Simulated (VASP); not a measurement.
**MnO (rocksalt type): single point with PBE**

MnO (rocksalt type):

```
Mn O
1.0
     0.00000    2.21971    2.21971
     2.21971    0.00000    2.21971
     2.21971    2.21971    0.00000
Mn O
1 1
Direct
  0.00000 0.00000 0.00000
  0.50000 0.50000 0.50000
```

```yaml
Program: VASP 6.6.1
Task: single point
Functional: PBE
Potentials_or_basis: VASP PAW PBE potentials, release 64 (Mn_pv, O)
Cutoff: 520 eV
k_mesh: 13 × 13 × 13
Occupations: fermi-dirac, width 0.05 eV
Spin: collinear spin, ferromagnetic start
Starting_moments: "[4.0, 0.0] μB"
```

```
Pressure                                              : 0.2 GPa
Net moment                                            : 4.74 μB per cell
Site moments                                          : Mn +4.31; O +0.20 μB
Valence electrons inside the program's atomic spheres : Mn 11.36; O 4.98
```

Levels at points of the mesh, in eV from the Fermi level:
Spin up:
| k point | band 8 | band 9 | band 10 | band 11 | band 12 | band 13 | band 14 | band 15 | band 16 | band 17 |
| --- | --- | --- | --- | --- | --- | --- | --- | --- | --- | --- |
| (0.00, 0.00, 0.00) | -3.21 | -3.21 | -3.21 | -2.68 | -2.68 | -0.49 | 14.00 | 16.38 | 16.38 | 16.38 |
Spin down:
| k point | band 3 | band 4 | band 5 | band 6 | band 7 | band 8 | band 9 | band 10 | band 11 | band 12 |
| --- | --- | --- | --- | --- | --- | --- | --- | --- | --- | --- |
| (0.00, 0.00, 0.00) | -45.72 | -19.87 | -3.38 | -3.38 | -3.38 | 0.73 | 0.73 | 0.73 | 0.81 | 1.36 |

Wall time 33 s on 1 thread of Intel(R) Xeon(R) Platinum 8488C (Sapphire Rapids) (shared host), peak memory 0.18 GiB.

Caveat: a cell with one magnetic atom can't hold antiferromagnetic order, which such compounds often take; semilocal functionals often make such compounds metallic where correlation or magnetic order opens a gap, which also shifts bond lengths. With open d or f shells a metallic result of PBE can be an artefact of self-interaction; +U or a hybrid may open a gap.
